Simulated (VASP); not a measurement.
# ScAl7N8 (P3m1) in VASP: single point with PBEsol

Aim: the single point of ScAl7N8 with PBEsol.

All numbers are computed with VASP 6.6.1; they aren't measurements. Logs are shortened: lines on timing, memory, paths and dates and some standing lists are left out, and cuts for length are marked.

**1. The cell of the first run**

Symmetry: P3m1, No. 156, trigonal system. Conventional cell: a = 6.336 Å, b = 6.336 Å, c = 5.007 Å, α = 90.00°, β = 90.00°, γ = 120.00°. Within 2.7 Å of Sc (site symmetry 3m) lie 4 N at 2.03 to 2.12 Å. Within 2.5 Å of Al (site symmetry m) lie 4 N at 1.87 to 1.93 Å. Al (site symmetry m) has 4 N at 1.89 to 1.91 Å within 2.5 Å. Within 2.5 Å of Al (site symmetry 3m) lie 4 N at 1.91 to 1.92 Å. Within 2.5 Å of N (site symmetry 3m) lie 3 Al at 1.91 Å and 1 Sc at 2.12 Å. N (site symmetry m) has 4 Al at 1.91 Å within 2.5 Å. Within 2.5 Å of N (site symmetry m) lie 3 Al at 1.87 to 1.89 Å and 1 Sc at 2.03 Å. Within 2.5 Å of N (site symmetry 3m) lie 4 Al at 1.92 to 1.93 Å.

**2. Single point, PBEsol**

File INCAR:

```
PREC     = Accurate       # precision mode
ENCUT    = 600            # plane-wave cutoff, eV
EDIFF    = 1E-6           # SCF threshold, eV
ISMEAR   = 0              # smearing method
SIGMA    = 0.02           # smearing width, eV
LREAL    = False          # projectors in reciprocal space
LASPH    = True           # aspherical terms in the spheres
NELM     = 120            # most SCF steps
ALGO     = Normal         # electronic algorithm
ISIF     = 2              # what is computed and relaxed
LWAVE    = False          # write WAVECAR
LCHARG   = True           # write CHGCAR
GGA      = PS             # functional
LELF     = True           # ELF
LVHAR    = True         
NBANDS   = 50             # bands
GGA_COMPAT= False
```

File KPOINTS:

```
Automatic mesh
0
Gamma
  6 6 6
```

File POSCAR:

```
ScAl7N8
1.0
    0.0000000000      0.0000000000     -5.0070062946
    3.1682041227      5.4874905093      0.0000000000
    3.1682041227     -5.4874905093      0.0000000000
Sc Al N
1 7 8
Direct
    0.0098396427      0.1666666667      0.3333333333
    0.0024281536      0.1677667316      0.8338833658
    0.0024281536      0.6661166342      0.3322332684
    0.0024281536      0.6661166342      0.8338833658
    0.5002151611      0.3364579928      0.6729159857
    0.5002151611      0.3364579928      0.1635420072
    0.5031288988      0.8333333333      0.6666666667
    0.5002151611      0.8270840143      0.1635420072
    0.5866813260      0.1666666667      0.3333333333
    0.6208532632      0.1652667587      0.8326333793
    0.6208532632      0.6673666207      0.3347332413
    0.6208532632      0.6673666207      0.8326333793
    0.1235540070      0.3438135358      0.6876270716
    0.1235540070      0.3438135358      0.1561864642
    0.1191983778      0.8333333333      0.6666666667
    0.1235540070      0.8123729284      0.1561864642
```

Potentials or basis: VASP PAW PBE potentials, release 64 (Sc_sv, Al, N).

Run with:

```sh
$ cat potpaw_PBE.64/Sc_sv/POTCAR potpaw_PBE.64/Al/POTCAR potpaw_PBE.64/N/POTCAR > POTCAR
$ mpirun -np 1 vasp_std > vasp.out
```

OUTCAR:

```text
PREC = Accurate
   ENCUT = 600
   EDIFF = 1E-6
   ISMEAR = 0
   LREAL = False
   LASPH = True
   NELM = 120
   ISIF = 2
   GGA = PS

 ion  position               nearest neighbor table
   1  0.010  0.167  0.333-  14 2.03  13 2.03  16 2.03   9 2.12   6 3.08   5 3.08   8 3.08   6 3.16
                             5 3.16   8 3.16   2 3.17   3 3.17   4 3.17   4 3.17   2 3.17   3 3.17
   2  0.002  0.168  0.834-  14 1.87  13 1.87  10 1.91  15 1.93   5 3.08   6 3.08   5 3.10   6 3.10
                             7 3.10   7 3.11   3 3.16   4 3.16   1 3.17   1 3.17   3 3.18   4 3.18
   3  0.002  0.666  0.332-  14 1.87  16 1.87  11 1.91  15 1.93   8 3.08   6 3.08   8 3.10   6 3.10
                             7 3.10   7 3.11   2 3.16   4 3.16   1 3.17   1 3.17   2 3.18   4 3.18
   4  0.002  0.666  0.834-  13 1.87  16 1.87  12 1.91  15 1.93   5 3.08   8 3.08   5 3.10   8 3.10
                             7 3.10   7 3.11   3 3.16   2 3.16   1 3.17   1 3.17   2 3.18   3 3.18
   5  0.500  0.336  0.673-  13 1.89   9 1.91  10 1.91  12 1.91   2 3.08   4 3.08   1 3.08   2 3.10
                             4 3.10   8 3.11   6 3.11   1 3.16   7 3.17   7 3.17   8 3.23   6 3.23
   6  0.500  0.336  0.164-  14 1.89   9 1.91  11 1.91  10 1.91   2 3.08   3 3.08   1 3.08   3 3.10
                             2 3.10   5 3.11   8 3.11   1 3.16   7 3.17   7 3.17   5 3.23   8 3.23
   7  0.503  0.833  0.667-  12 1.91  11 1.91  10 1.91  15 1.92   4 3.10   3 3.10   2 3.10   4 3.11
                             3 3.11   2 3.11   6 3.17   6 3.17   8 3.17   5 3.17   8 3.17   5 3.17
   8  0.500  0.827  0.164-  16 1.89   9 1.91  11 1.91  12 1.91   3 3.08   4 3.08   1 3.08   3 3.10
                             4 3.10   5 3.11   6 3.11   1 3.16   7 3.17   7 3.17   5 3.23   6 3.23
   9  0.587  0.167  0.333-   6 1.91   5 1.91   8 1.91   1 2.12
  10  0.621  0.165  0.833-   2 1.91   5 1.91   6 1.91   7 1.91
  11  0.621  0.667  0.335-   3 1.91   8 1.91   6 1.91   7 1.91
  12  0.621  0.667  0.833-   4 1.91   5 1.91   8 1.91   7 1.91
  13  0.124  0.344  0.688-   4 1.87   2 1.87   5 1.89   1 2.03
  14  0.124  0.344  0.156-   2 1.87   3 1.87   6 1.89   1 2.03
  15  0.119  0.833  0.667-   7 1.92   4 1.93   2 1.93   3 1.93
  16  0.124  0.812  0.156-   4 1.87   3 1.87   8 1.89   1 2.03

  LATTYP: Found a hexagonal cell.
 ALAT       =     6.3364082454
 C/A-ratio  =     0.7901962911

  Lattice vectors:

 A1 = (   3.1682041227,   5.4874905093,   0.0000000000)
 A2 = (   3.1682041227,  -5.4874905093,   0.0000000000)
 A3 = (   0.0000000000,   0.0000000000,  -5.0070062946)

Analysis of symmetry for initial positions (statically):
=====================================================================
 Subroutine PRICEL returns:
 Original cell was already a primitive cell.

 Routine SETGRP: Setting up the symmetry group for a
 hexagonal supercell.

 Subroutine GETGRP returns: Found  6 space group operations
 (whereof  2 operations were pure point group operations)
 out of a pool of 24 trial point group operations.

The static configuration has the point symmetry C_1h.
 The point group associated with its full space group is C_3v.

Analysis of symmetry for dynamics (positions and initial velocities):
=====================================================================
 Subroutine PRICEL returns:
 Original cell was already a primitive cell.

 Routine SETGRP: Setting up the symmetry group for a
 hexagonal supercell.

 Subroutine GETGRP returns: Found  6 space group operations
 (whereof  2 operations were pure point group operations)
 out of a pool of 24 trial point group operations.

The dynamic configuration has the point symmetry C_1h.
 The point group associated with its full space group is C_3v.

 Subroutine INISYM returns: Found  6 space group operations
 (whereof  2 operations are pure point group operations),
 and found     1 'primitive' translations

----------------------------------------------------------------------------------------

                                     Primitive cell

  volume of cell :     174.0985

  direct lattice vectors                    reciprocal lattice vectors
     0.000000000  0.000000000 -5.007006295     0.000000000  0.000000000 -0.199720140
     3.168204123  5.487490509  0.000000000     0.157818114  0.091116331  0.000000000
     3.168204123 -5.487490509  0.000000000     0.157818114 -0.091116331  0.000000000

  length of vectors
     5.007006295  6.336408245  6.336408245     0.199720140  0.182232661  0.182232661

  position of ions in fractional coordinates (direct lattice)
     0.009839643  0.166666667  0.333333333
[... 42 lines left out ...]

 Generating k-lattice:

  Cartesian coordinates                     Fractional coordinates (reciprocal lattice)
     0.000000000  0.000000000 -0.033286690     0.166666667  0.000000000  0.000000000
     0.026303019  0.015186055  0.000000000     0.000000000  0.166666667  0.000000000
     0.026303019 -0.015186055  0.000000000     0.000000000  0.000000000  0.166666667

  Length of vectors
     0.033286690  0.030372110  0.030372110

  Shift w.r.t. Gamma in fractional coordinates (k-lattice)
     0.000000000  0.000000000  0.000000000

 Subroutine IBZKPT returns following result:
 ===========================================

 Found     34 irreducible k-points:

 Following reciprocal coordinates:
            Coordinates               Weight
  0.000000  0.000000  0.000000      1.000000
  0.166667  0.000000  0.000000      2.000000
  0.333333  0.000000  0.000000      2.000000
  0.500000  0.000000  0.000000      1.000000
  0.000000  0.166667  0.000000      6.000000
  0.166667  0.166667  0.000000      6.000000
[... 16 lines left out ...]
  0.333333  0.166667  0.166667     12.000000
  0.500000  0.166667  0.166667      6.000000
 [... further k-points ...]
   k-points           NKPTS =     34   k-points in BZ     NKDIM =     34   number of bands    NBANDS=     50
   number of dos      NEDOS =    301   number of ions     NIONS =     16
   total plane-waves  NPLWV = 116640
   dimension x,y,z NGX =    40 NGY =   54 NGZ =   54
   dimension x,y,z NGXF=    80 NGYF=  108 NGZF=  108
   ions per type =               1   7   8
   NGX,Y,Z   is equivalent  to a cutoff of  13.28, 14.17, 14.17 a.u.
   NGXF,Y,Z  is equivalent  to a cutoff of  26.56, 28.34, 28.34 a.u.
 SYSTEM =  unknown system
   PREC   = accura    normal or accurate (medium, high low for compatibility)
   ISTART =      0    job   : 0-new  1-cont  2-samecut
   ICHARG =      2    charge: 1-file 2-atom 10-const
   ISPIN  =      1    spin polarized calculation?
   LNONCOLLINEAR =      F non collinear calculations
   LSORBIT =      F    spin-orbit coupling
   LASPH  =      T    aspherical Exc in radial PAW
   ENCUT  =  600.0 eV  44.10 Ry    6.64 a.u.  10.00 12.66 12.66*2*pi/ulx,y,z
   NELM   =    120;   NELMIN=  2; NELMDL= -5     # of ELM steps
   EDIFF  = 0.1E-05   stopping-criterion for ELM
   LREAL  =      F    real-space projection
   EDIFFG = 0.1E-04   stopping-criterion for IOM
   NSW    =      0    number of steps for IOM
   IBRION =     -1    ionic relax: 0-MD 1-quasi-New 2-CG
   NFREE  =      0    steps in history (QN), initial steepest desc. (CG)
   ISIF   =      2    stress and relaxation
   ISYM   =      2    0-nonsym 1-usesym 2-fastsym
   POTIM  = 0.5000    time-step for ionic-motion
   TEBEG  =    0.0;   TEEND  =   0.0 temperature during run
   PSTRESS=    0.0 pullay stress
   NELECT =      72.0000    total number of electrons
   NUPDOWN=      -1.0000    fix difference up-down
   EMIN   =  10.00;   EMAX   =-10.00  energy-range for DOS
   EFERMI =   0.00;   METHOD = LEGACY
   ISMEAR =     0;   SIGMA  =   0.02  broadening in eV -4-tet -1-fermi 0-gaus
   EFERMI_NEDOS =   21; number of points for ismear=-14 and -15
   IALGO  =     38    algorithm
   IMIX   =      4    mixing-type and parameters
     AMIX     =   0.40;   BMIX     =  1.00
     AMIX_MAG =   1.60;   BMIX_MAG =  1.00
  volume/ion in A,a.u.               =      10.88        73.43
  Fermi-wavevector in a.u.,A,eV,Ry     =   1.219703  2.304904 20.241042  1.487675
  Thomas-Fermi vector in A             =   2.354946
   LORBIT       =      0    0 simple, 1 ext, 2 COOP (PROOUT), +10 PAW based schemes
   GGA     = PS    functional components
   LHFCALC =     F    Hartree Fock is set to
   AEXX    =    0.0000 exact exchange contribution
   IVDW    =     0    specifies the selected vdW correction
   LEPSILON=     F    determine dielectric tensor
   LRPA    =     F    only Hartree local field effects (RPA)
 non-spin polarized calculation
 Gauss-broadening in eV      SIGMA  =   0.02
  energy-cutoff  :      600.00
  volume of cell :      174.10
 maximum number of plane-waves:      5852
   NGX = 21   NGY = 25   NGZ = 25

 number of electron      72.0000001 magnetization

 Free energy of the ion-electron system (eV)
  ---------------------------------------------------
  ext. energy  EPLUGINS =         0.00000000
  ---------------------------------------------------
  free energy    TOTEN  =      -127.71454531 eV

  energy without entropy =     -127.71454531  energy(sigma->0) =     -127.71454531

 E-fermi :   5.6127     XC(G=0): -11.0688

 val. band max:        5.4772043479   @ k =   0.0000   0.0000   0.0000
 cond. band min:       9.4236766786   @ k =   0.0000   0.0000   0.0000
 fundamental gap:      3.9464723308
 Fermi energy:         5.6126997345

 k-point     1 :       0.0000    0.0000    0.0000
  band No.  band energies     occupation
      1     -40.9523      2.00000
      2     -19.8835      2.00000
      3     -19.8835      2.00000
      4     -19.8419      2.00000
      5      -9.2619      2.00000
      6      -7.4629      2.00000
[... 1213 lines left out ...]
     47      13.4107      0.00000
     48      13.5754      0.00000

 [... further k-points ...]

 [bands above 48 left out]

------------------------ aborting loop because EDIFF is reached ----------------------------------------

  FORCE on cell =-STRESS in cart. coord.  units (eV):
  Direction    XX          YY          ZZ          XY          YZ          ZX
  --------------------------------------------------------------------------------------
  -------------------------------------------------------------------------------------
  Total       -0.0301505     -0.0301505      0.0228515      0.0000000      0.0000000      0.0000000
  in kB       -0.2774662     -0.2774662      0.2102953      0.0000000      0.0000000      0.0000000
  external PRESSURE =      -0.1148790 kB  Pullay stress =       0.0000000 kB

 VOLUME and BASIS-vectors are now :
 -----------------------------------------------------------------------------
  energy-cutoff  :      600.00
  volume of cell :      174.10
      direct lattice vectors                 reciprocal lattice vectors
     0.000000000  0.000000000 -5.007006295     0.000000000  0.000000000 -0.199720140
     3.168204123  5.487490509  0.000000000     0.157818114  0.091116331  0.000000000
     3.168204123 -5.487490509  0.000000000     0.157818114 -0.091116331  0.000000000

 POSITION                                       TOTAL-FORCE (eV/Angst)
 -----------------------------------------------------------------------------------
      1.58410     -0.91458     -0.04927         0.000000      0.000000      0.012666
      3.17343     -3.65531     -0.01216        -0.005301     -0.003061      0.000748
      3.16298      1.83218     -0.01216         0.005301     -0.003061      0.000748
      4.75231     -0.92062     -0.01216         0.000000      0.006121      0.000748
      3.19790     -1.84631     -2.50458         0.001107     -0.000639     -0.005591
      1.58410      0.94887     -2.50458         0.000000      0.001278     -0.005591
[... 8 lines left out ...]
      4.75231      0.91458     -0.59683         0.000000      0.000000      0.005253
      3.06859      3.60082     -0.61864        -0.044105     -0.025464     -0.013872
 -----------------------------------------------------------------------------------
    total drift:                                0.000001     -0.000002     -0.000166

  FREE ENERGIE OF THE ION-ELECTRON SYSTEM (eV)
  ---------------------------------------------------
  free  energy   TOTEN  =      -127.7145453123 eV

  energy  without entropy=     -127.7145453123  energy(sigma->0) =     -127.71454531
```

Run time: 17 min. Hardware: 1 thread of Oxide Virtual Turin-like, shared host; peak memory 0.47 GiB.

What came out:

| Item | Value |
| --- | --- |
| Free energy | -127.7145 eV |
| Pressure | 0.0 GPa |
| Largest force | 0.053 eV/Å |
| Band gap on the k mesh | 3.95 eV |

Forces in eV/Å, atoms in the order of the input:
```
Sc   0.000  0.000  0.013
Al  -0.005 -0.003  0.001
Al   0.005 -0.003  0.001
Al   0.000  0.006  0.001
Al   0.001 -0.001 -0.006
Al   0.000  0.001 -0.006
Al   0.000  0.000 -0.002
Al  -0.001 -0.001 -0.006
N    0.000  0.000  0.038
N    0.000  0.000  0.001
N    0.000  0.000  0.001
N    0.000  0.000  0.001
N    0.044 -0.025 -0.014
N    0.000  0.051 -0.014
N    0.000  0.000  0.005
N   -0.044 -0.025 -0.014
```

Levels at points of the mesh, in eV from the valence-band top:
```
           k point  band 34  band 35  band 36  band 37  band 38  band 39
(0.00, 0.00, 0.00)    -0.34    -0.34     0.00     3.95     4.52     4.52
(0.50, 0.00, 0.00)    -0.69    -0.31    -0.31     4.55     4.55     5.04
(0.00, 0.50, 0.00)    -0.30    -0.16    -0.15     4.46     4.74     5.16
(0.50, 0.50, 0.00)    -0.70    -0.22    -0.10     4.82     5.04     5.18
```

Caveat: the PAW data sets were made with another functional, which shifts forces and pressure a little. A k mesh can miss the band edges.
